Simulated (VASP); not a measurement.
# Ta3N5 (Cmcm) in VASP: electric field gradients with r2SCAN

Aim: the electric field gradients of Ta3N5 with r2SCAN.

Program: VASP 6.6.1. These are calculated values, not measurements. Logs are shortened: lines on timing, memory, paths and dates and some standing lists are left out, and cuts for length are marked.

## 1. The cell of the first run

The structure is orthorhombic, space group Cmcm (No. 63). The conventional cell has a = 3.881 Å, b = 10.277 Å, c = 10.309 Å, α = 90.00°, β = 90.00°, γ = 90.00°. Within 2.7 Å of Ta (site symmetry m2m) lie 6 N at 2.05 to 2.14 Å. Within 2.6 Å of Ta (site symmetry m) lie 6 N at 1.95 to 2.27 Å. N (site symmetry m) has 3 Ta at 1.95 to 2.05 Å within 2.6 Å. Within 2.7 Å of N (site symmetry m) lie 4 Ta at 2.04 to 2.27 Å and 2 N at 2.70 Å. N (site symmetry m2m) has 4 Ta at 2.06 to 2.23 Å and 4 N at 2.70 Å within 2.7 Å.

## 2. Electric field gradients, r2SCAN

POSCAR

```
Ta3N5
1.0
    1.9405724650     -5.1385182000      0.0000000000
    1.9405724650      5.1385182000      0.0000000000
    0.0000000000      0.0000000000     10.3094477900
Ta N
6 10
Direct
    0.1970116800      0.8029883200      0.2500000000
    0.8667314000      0.1332686000      0.4399350600
    0.1332686000      0.8667314000      0.5600649400
    0.1332686000      0.8667314000      0.9399350600
    0.8029883200      0.1970116800      0.7500000000
    0.8667314000      0.1332686000      0.0600649400
    0.0471147300      0.9528852700      0.3811550300
    0.6919051700      0.3080948300      0.5740857100
    0.3080948300      0.6919051700      0.4259142900
    0.6919051700      0.3080948300      0.9259142900
    0.2367819300      0.7632180700      0.7500000000
    0.3080948300      0.6919051700      0.0740857100
    0.0471147300      0.9528852700      0.1188449700
    0.9528852700      0.0471147300      0.8811550300
    0.7632180700      0.2367819300      0.2500000000
    0.9528852700      0.0471147300      0.6188449700
```

INCAR.step1

```
PREC = Accurate
ENCUT = 520
ISMEAR = -1
SIGMA = 0.02
LREAL = Auto
LASPH = T
NELM = 100
NBANDS = 72
GGA = PE
ALGO = Normal
EDIFF = 1E-4
LWAVE = T
LCHARG = F
```

INCAR.step2

```
PREC = Accurate
ENCUT = 520
EDIFF = 1E-8
ISMEAR = -1
SIGMA = 0.02
LREAL = Auto
LASPH = T
NELM = 100
ALGO = Normal
ISIF = 2
LWAVE = F
LCHARG = F
METAGGA = R2SCAN
LMIXTAU = T
LEFG = T
NBANDS = 72
ISTART = 1
```

KPOINTS

```
Automatic mesh
0
Gamma
  8 8 3
```

Potentials or basis: VASP PAW PBE potentials, release 64 (Ta_pv, N).

The run is started by

```
cat potpaw_PBE.64/Ta_pv/POTCAR potpaw_PBE.64/N/POTCAR > POTCAR
cp INCAR.step1 INCAR
mpirun -np 1 vasp_std > vasp.out
cp INCAR.step2 INCAR
mpirun -np 1 vasp_std > vasp.out
```

OUTCAR:

```text
PREC = Accurate
   ENCUT = 520
   EDIFF = 1E-8
   ISMEAR = -1
   LREAL = Auto
   LASPH = T
   NELM = 100
   ISIF = 2
   METAGGA = R2SCAN
   ISTART = 1

 ion  position               nearest neighbor table
   1  0.197  0.803  0.250-   7 2.05  13 2.05  15 2.06  15 2.06   9 2.14  12 2.14   2 3.26   2 3.26
                             6 3.26   6 3.26   4 3.26   3 3.26
   2  0.867  0.133  0.440-   7 1.95   9 2.04   9 2.04  16 2.05  15 2.23   8 2.27   3 3.01   1 3.26
                             1 3.26   5 3.26   3 3.33   3 3.33
   3  0.133  0.867  0.560-  16 1.95   8 2.04   8 2.04   7 2.05  11 2.23   9 2.27   2 3.01   5 3.26
                             5 3.26   1 3.26   2 3.33   2 3.33
   4  0.133  0.867  0.940-  14 1.95  10 2.04  10 2.04  13 2.05  11 2.23  12 2.27   6 3.01   5 3.26
                             5 3.26   1 3.26   6 3.33   6 3.33
   5  0.803  0.197  0.750-  14 2.05  16 2.05  11 2.06  11 2.06  10 2.14   8 2.14   3 3.26   3 3.26
                             4 3.26   4 3.26   6 3.26   2 3.26
   6  0.867  0.133  0.060-  13 1.95  12 2.04  12 2.04  14 2.05  15 2.23  10 2.27   4 3.01   1 3.26
                             1 3.26   5 3.26   4 3.33   4 3.33
   7  0.047  0.953  0.381-   2 1.95   3 2.05   1 2.05
   8  0.692  0.308  0.574-   3 2.04   3 2.04   5 2.14   2 2.27
   9  0.308  0.692  0.426-   2 2.04   2 2.04   1 2.14   3 2.27
  10  0.692  0.308  0.926-   4 2.04   4 2.04   5 2.14   6 2.27
  11  0.237  0.763  0.750-   5 2.06   5 2.06   4 2.23   3 2.23
  12  0.308  0.692  0.074-   6 2.04   6 2.04   1 2.14   4 2.27
  13  0.047  0.953  0.119-   6 1.95   4 2.05   1 2.05
  14  0.953  0.047  0.881-   4 1.95   6 2.05   5 2.05
  15  0.763  0.237  0.250-   1 2.06   1 2.06   6 2.23   2 2.23
  16  0.953  0.047  0.619-   3 1.95   2 2.05   5 2.05

  LATTYP: Found a base centered orthorhombic cell.
 ALAT       =     3.8811449300
 B/A-ratio  =     2.6479393543
 C/A-ratio  =     2.6562903411

  Lattice vectors:

 A1 = (   1.9405724650,  -5.1385182000,   0.0000000000)
 A2 = (   1.9405724650,   5.1385182000,   0.0000000000)
 A3 = (   0.0000000000,   0.0000000000,  10.3094477900)

Analysis of symmetry for initial positions (statically):
=====================================================================
 Subroutine PRICEL returns:
 Original cell was already a primitive cell.

 Routine SETGRP: Setting up the symmetry group for a
 base centered orthorhombic supercell.

 Subroutine GETGRP returns: Found  8 space group operations
 (whereof  4 operations were pure point group operations)
 out of a pool of  8 trial point group operations.

The static configuration has the point symmetry C_2h.
 The point group associated with its full space group is D_2h.

Analysis of symmetry for dynamics (positions and initial velocities):
=====================================================================
 Subroutine PRICEL returns:
 Original cell was already a primitive cell.

 Routine SETGRP: Setting up the symmetry group for a
 base centered orthorhombic supercell.

 Subroutine GETGRP returns: Found  8 space group operations
 (whereof  4 operations were pure point group operations)
 out of a pool of  8 trial point group operations.

The dynamic configuration has the point symmetry C_2h.
 The point group associated with its full space group is D_2h.

 Subroutine INISYM returns: Found  8 space group operations
 (whereof  4 operations are pure point group operations),
 and found     1 'primitive' translations

----------------------------------------------------------------------------------------

                                     Primitive cell

  volume of cell :     205.6048

  direct lattice vectors                    reciprocal lattice vectors
     1.940572465 -5.138518200  0.000000000     0.257655928 -0.097304316  0.000000000
     1.940572465  5.138518200  0.000000000     0.257655928  0.097304316  0.000000000
     0.000000000  0.000000000 10.309447790     0.000000000  0.000000000  0.096998406

  length of vectors
     5.492739825  5.492739825 10.309447790     0.275417333  0.275417333  0.096998406

  position of ions in fractional coordinates (direct lattice)
     0.197011680  0.802988320  0.250000000
     0.866731400  0.133268600  0.439935060
     0.133268600  0.866731400  0.560064940
     0.133268600  0.866731400  0.939935060
     0.802988320  0.197011680  0.750000000
     0.866731400  0.133268600  0.060064940
[... 8 lines left out ...]
     0.763218070  0.236781930  0.250000000
     0.952885270  0.047114730  0.618844970

  ion indices of the primitive-cell ions
[... 106 lines left out ...]
   IALGO  =     38    algorithm
   IMIX   =      4    mixing-type and parameters
     AMIX     =   0.40;   BMIX     =  1.00
     AMIX_MAG =   1.60;   BMIX_MAG =  1.00
  volume/ion in A,a.u.               =      12.85        86.72
  Fermi-wavevector in a.u.,A,eV,Ry     =   1.352747  2.556320 24.897618  1.829923
  Thomas-Fermi vector in A             =   2.480060
   LORBIT       =      0    0 simple, 1 ext, 2 COOP (PROOUT), +10 PAW based schemes
   METAGGA = R2SCAN    functional components
   LHFCALC =     F    Hartree Fock is set to
   AEXX    =    0.0000 exact exchange contribution
   IVDW    =     0    specifies the selected vdW correction
   LEPSILON=     F    determine dielectric tensor
   LRPA    =     F    only Hartree local field effects (RPA)
 non-spin polarized calculation
  energy-cutoff  :      520.00
  volume of cell :      205.60
 maximum number of plane-waves:      5552
 NGX is ok and might be reduce to    42
   NGX = 21   NGY = 21   NGZ = 39

 number of electron     115.9999996 magnetization

 Free energy of the ion-electron system (eV)
  ---------------------------------------------------
  ext. energy  EPLUGINS =         0.00000000
  ---------------------------------------------------
  free energy    TOTEN  =      -403.42700999 eV

  energy without entropy =     -403.42700999  energy(sigma->0) =     -403.42700999

 E-fermi :   4.1859     XC(G=0): -11.9621

 val. band max:        3.6557243579   @ k =   0.1250   0.1250   0.0000
 cond. band min:       5.2465860937   @ k =   0.5000   0.5000   0.0000
 fundamental gap:      1.5908617357
 Fermi energy:         4.1859347664

 k-point     1 :       0.0000    0.0000    0.0000
  band No.  band energies     occupation
      1     -32.4649      2.00000
      2     -32.4377      2.00000
      3     -32.4144      2.00000
      4     -32.2990      2.00000
      5     -32.2956      2.00000
      6     -32.2952      2.00000
[... 1741 lines left out ...]
     69       7.6764      0.00000
     70       7.7590      0.00000

 [... further k-points ...]

 [bands above 70 left out]

------------------------ aborting loop because EDIFF is reached ----------------------------------------

  FORCE on cell =-STRESS in cart. coord.  units (eV):
  Direction    XX          YY          ZZ          XY          YZ          ZX
  --------------------------------------------------------------------------------------
  -------------------------------------------------------------------------------------
  Total       -0.1299304     -0.0912090     -0.0763866      0.0000000     -0.0000000      0.0000000
  in kB       -1.0124839     -0.7107473     -0.5952437      0.0000000     -0.0000000      0.0000000
  external PRESSURE =      -0.7728250 kB  Pullay stress =       0.0000000 kB

 VOLUME and BASIS-vectors are now :
 -----------------------------------------------------------------------------
  energy-cutoff  :      520.00
  volume of cell :      205.60
      direct lattice vectors                 reciprocal lattice vectors
     1.940572465 -5.138518200  0.000000000     0.257655928 -0.097304316  0.000000000
     1.940572465  5.138518200  0.000000000     0.257655928  0.097304316  0.000000000
     0.000000000  0.000000000 10.309447790     0.000000000  0.000000000  0.096998406

 POSITION                                       TOTAL-FORCE (eV/Angst)
 -----------------------------------------------------------------------------------
      1.94057      3.11382      2.57736         0.000000      0.015767     -0.000000
      1.94057     -3.76891      4.53549         0.000000      0.000177      0.012273
      1.94057      3.76891      5.77396         0.000000     -0.000177     -0.012273
      1.94057      3.76891      9.69021         0.000000     -0.000177      0.012273
      1.94057     -3.11382      7.73209         0.000000     -0.015767     -0.000000
      1.94057     -3.76891      0.61924         0.000000      0.000177     -0.012273
[... 8 lines left out ...]
      1.94057     -2.70510      2.57736         0.000000      0.009134     -0.000000
      1.94057     -4.65432      6.37995         0.000000      0.002463     -0.001756
 -----------------------------------------------------------------------------------
    total drift:                                0.000000     -0.000000      0.000000

  FREE ENERGIE OF THE ION-ELECTRON SYSTEM (eV)
  ---------------------------------------------------
  free  energy   TOTEN  =      -403.4270099911 eV

  energy  without entropy=     -403.4270099911  energy(sigma->0) =     -403.42700999

 Electric field gradients (V/A^2)
---------------------------------------------------------------------
 ion       V_xx      V_yy      V_zz      V_xy      V_xz      V_yz
---------------------------------------------------------------------
   1      38.110    56.411   -94.520    -0.000     0.000     0.000
   2     -83.942   -16.433   100.374     0.000    -0.000     7.850
   3     -83.942   -16.433   100.374     0.000     0.000     7.850
   4     -83.942   -16.433   100.374    -0.000     0.000    -7.850
   5      38.110    56.411   -94.520     0.000    -0.000    -0.000
   6     -83.942   -16.433   100.374     0.000    -0.000    -7.850
[... 8 lines left out ...]
  15      -5.193    -2.495     7.688     0.000     0.000    -0.000
  16      24.884   -24.439    -0.445     0.000    -0.000     5.133
---------------------------------------------------------------------

 Electric field gradients after diagonalization (V/A^2)
 (convention: |V_zz| > |V_xx| > |V_yy|)
----------------------------------------------------------------------
 ion       V_xx      V_yy      V_zz     asymmetry (V_yy - V_xx)/ V_zz
----------------------------------------------------------------------
   1      56.411    38.110   -94.520       0.194
   2     -83.942   -16.958   100.900       0.664
   3     -83.942   -16.958   100.900       0.664
   4     -83.942   -16.958   100.900       0.664
   5      56.411    38.110   -94.520       0.194
   6     -83.942   -16.958   100.900       0.664
[... 8 lines left out ...]
  15      -5.193    -2.495     7.688       0.351
  16      24.884     0.607   -25.491       0.952
----------------------------------------------------------------------

           NMR quadrupolar parameters

 Cq : quadrupolar parameter    Cq=e*Q*V_zz/h
 eta: asymmetry parameters     (V_yy - V_xx)/ V_zz
 Q  : nuclear electric quadrupole moment in mb (millibarn)
----------------------------------------------------------------------
 ion       Cq(MHz)       eta       Q (mb)
----------------------------------------------------------------------
   1      -0.229       0.194       1.000
   2       0.244       0.664       1.000
   3       0.244       0.664       1.000
   4       0.244       0.664       1.000
   5      -0.229       0.194       1.000
   6       0.244       0.664       1.000
[... 8 lines left out ...]
  15       0.019       0.351       1.000
  16      -0.062       0.952       1.000
----------------------------------------------------------------------
```

Run time: 45 min. Hardware: 1 thread of Intel Xeon 6975P-C (Granite Rapids), shared host; peak memory 0.63 GiB.

What came out:

```yaml
Free_energy: -403.4270 eV
Pressure: -0.1 GPa
Largest_force: 0.016 eV/Å
Band_gap_on_the_k_mesh: 1.59 eV, indirect (least direct gap 1.82 eV)
```

Forces in eV/Å, atoms in the order of the input:
```
Ta   0.000  0.016  0.000
Ta   0.000  0.000  0.012
Ta   0.000  0.000 -0.012
Ta   0.000  0.000  0.012
Ta   0.000 -0.016  0.000
Ta   0.000  0.000 -0.012
N    0.000 -0.002  0.002
N    0.000  0.000 -0.007
N    0.000  0.000  0.007
N    0.000  0.000  0.007
N    0.000 -0.009  0.000
N    0.000  0.000 -0.007
N    0.000 -0.002 -0.002
N    0.000  0.002  0.002
N    0.000  0.009  0.000
N    0.000  0.002 -0.002
```

Electric field gradients, principal values (V/Å²):
| atom | least | middle | greatest (by size) |
| --- | --- | --- | --- |
| 1 Ta | 38.110 | 56.411 | -94.520 |
| 2 Ta | -16.958 | -83.942 | 100.900 |
| 3 Ta | -16.958 | -83.942 | 100.900 |
| 4 Ta | -16.958 | -83.942 | 100.900 |
| 5 Ta | 38.110 | 56.411 | -94.520 |
| 6 Ta | -16.958 | -83.942 | 100.900 |
| 7 N | 0.607 | 24.884 | -25.491 |
| 8 N | -2.951 | -5.482 | 8.433 |
| 9 N | -2.951 | -5.482 | 8.433 |
| 10 N | -2.951 | -5.482 | 8.433 |
| 11 N | -2.495 | -5.193 | 7.688 |
| 12 N | -2.951 | -5.482 | 8.433 |
| 13 N | 0.607 | 24.884 | -25.491 |
| 14 N | 0.607 | 24.884 | -25.491 |
| 15 N | -2.495 | -5.193 | 7.688 |
| 16 N | 0.607 | 24.884 | -25.491 |

Caveat: without QUAD_EFG the Cq values of the log hold for a quadrupole moment of 1 mb, not for the nuclei; the PAW data sets were made with another functional, which shifts forces and pressure a little; spin-orbit coupling is left out, which moves the levels of the heavy elements. r2SCAN opens gaps a little over a GGA but as a rule still falls short of measured ones.
